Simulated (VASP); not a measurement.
TlBr, 2 atoms in the cell. It takes space group Pm-3m (No. 221, cubic). The conventional cell has a = 3.899 Å, b = 3.899 Å, c = 3.899 Å, α = 90.00°, β = 90.00°, γ = 90.00°. Within 4.4 Å of Tl (site symmetry m-3m) lie 8 Br at 3.38 Å and 6 Tl at 3.90 Å. Br (site symmetry m-3m) has 8 Tl at 3.38 Å and 6 Br at 3.90 Å within 4.4 Å. 

| Quantity | Value |
| --- | --- |
| Program | VASP 6.6.1 |
| Task | single point |
| Functional | LDA |
| Potentials or basis | VASP PAW LDA potentials, release 64 (Tl_d, Br) |
| Cutoff | 500 eV |
| k mesh | 7 × 7 × 7 |
| Occupations | fermi-dirac, width 0.05 eV |
| Spin | no spin polarisation |
| Dipole correction | no |
| Further INCAR settings | ALGO = Normal; EDIFF = 1e-06; NBANDS = 17 |

Potentials or basis: VASP PAW LDA potentials, release 64 (Tl_d, Br).

The run is started by

```console
$ cat potpaw_LDA.64/Tl_d/POTCAR potpaw_LDA.64/Br/POTCAR > POTCAR
$ mpirun -np 1 vasp_std > vasp.out
```

Hardware: 1 thread of Intel Xeon 8259CL (shared host).

Q: How long does it take, and how much memory?

A: Wall time 11 s on 1 thread of Intel Xeon 8259CL, on a shared host, peak memory 0.15 GiB. Counts: scf iterations 12, k points 20.
